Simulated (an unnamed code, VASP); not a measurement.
One calculation of AlRu, two programs

INCAR

```
SYSTEM = AlRu
  ALGO = Normal
  DIPOL = 0.5 0.5 0.324
  EDIFF = 1E-6
  ENCUT = 400
  GGA = PE
  GGA_COMPAT = .FALSE.
  IDIPOL = 3
  ISIF = 2
  ISMEAR = 1
  IVDW = 12
  LASPH = .TRUE.
  LCHARG = .TRUE.
  LDIPOL = .TRUE.
  LELF = .TRUE.
  LREAL = .FALSE.
  LVACPOTAV = .TRUE.
  LVHAR = .TRUE.
  LWAVE = .FALSE.
  NBANDS = 44
  NELM = 120
  NELMDL = -8
  PREC = Accurate
  SIGMA = 0.1
```

File KPOINTS:

```
k-points
0
G
  12 8 1
  0 0 0
```

The input POSCAR:

```
AlRu
1.0
    2.9732536396      0.0000000000      0.0000000000
    0.0000000000      4.2048156413      0.0000000000
    0.0000000000      0.0000000000     28.3289964883
Ru Al
4 4
Direct
    0.0000000000      0.0000000000      0.2117971246
    0.0000000000      0.5000000000      0.2874620225
    0.0000000000      0.0000000000      0.3590671229
    0.0000000000      0.5000000000      0.4433201835
    0.5000000000      0.5000000000      0.2117971246
    0.5000000000      0.0000000000      0.2850945438
    0.5000000000      0.5000000000      0.3623531700
    0.5000000000      0.0000000000      0.4279538087
```

Input for the unnamed code:

```yaml
crystal:
  lattice:
    - [2.9732536396, 0.0, 0.0]
    - [0.0, 4.2048156413, 0.0]
    - [0.0, 0.0, 28.3289964883]
  atoms:
    - { symbol: Ru, position: [0.0, 0.0, 0.2117971246] }
    - { symbol: Al, position: [0.5, 0.5, 0.2117971246] }
    - { symbol: Ru, position: [0.0, 0.5, 0.2874620225] }
    - { symbol: Al, position: [0.5, 0.0, 0.2850945438] }
    - { symbol: Ru, position: [0.0, 0.0, 0.3590671229] }
    - { symbol: Al, position: [0.5, 0.5, 0.36235317] }
    - { symbol: Ru, position: [0.0, 0.5, 0.4433201835] }
    - { symbol: Al, position: [0.5, 0.0, 0.4279538087] }
basis:
  ecutwfc: 420
kpoints:
  mp_grid: { grid: [12, 8, 1] }
hamiltonian:
  xc: pbe
  dispersion: d3bj
  pseudopotentials: { kind: paw, paw: { folder: soft_1 } }
scf:
  occupations: { method: methfessel_paxton, width: 0.1 }
  n_extra_bands: 8
  max_iter: 160
output:
  forces: true
  eigenvalues: true
efield:
  axis: 3
  dipole_correction: true
```

Alike in both runs: task single point; functional PBE; dispersion D3(BJ); k mesh 12 × 8 × 1; occupations methfessel-paxton of order 1, width 0.1 eV; no spin polarisation.

|  | VASP | unnamed code |
| --- | --- | --- |
| version | VASP 6.6.1 | unnamed code |
| potentials or method | VASP PAW PBE potentials, release 64 (Ru_pv, Al), cutoff 400 eV | scalar-relativistic, plane waves, PAW |
| valence electrons in the cell | 68 | 76 |

The unnamed code gave:

```
gap on the k mesh at the Fermi level (eV) : none
rms of the force components (eV/Å)        : 0.443
```

Problem. Estimate VASP's values.

Solution. gap on the k mesh at the Fermi level (eV): none; rms of the force components (eV/Å): 0.444.

A gap of «none» marks a metal or a gap that the smearing closes. VASP's potentials hold 68 valence electrons a cell and the unnamed code's 76, so a difference there can come from the potentials and not from the codes.

Time and hardware:

|  | unnamed code | VASP |
| --- | --- | --- |
| wall time | 12 s | not given |
| run on | 4 threads | 1 core |
| processor | Intel Xeon Platinum 8488C (Sapphire Rapids) | virtual AMD Turin |
| launch command | `dft run input.yaml --threads 4 --pin off --max-ram 10240MiB --backend cpu --events-out ev --progress --plain --runs-dir out` | `mpirun -np 1 vasp_std > vasp.out` |

Each time is that of a single run on a host shared with other jobs, which can slow it. A time includes anything else that the run computed. The unnamed code was a development build.
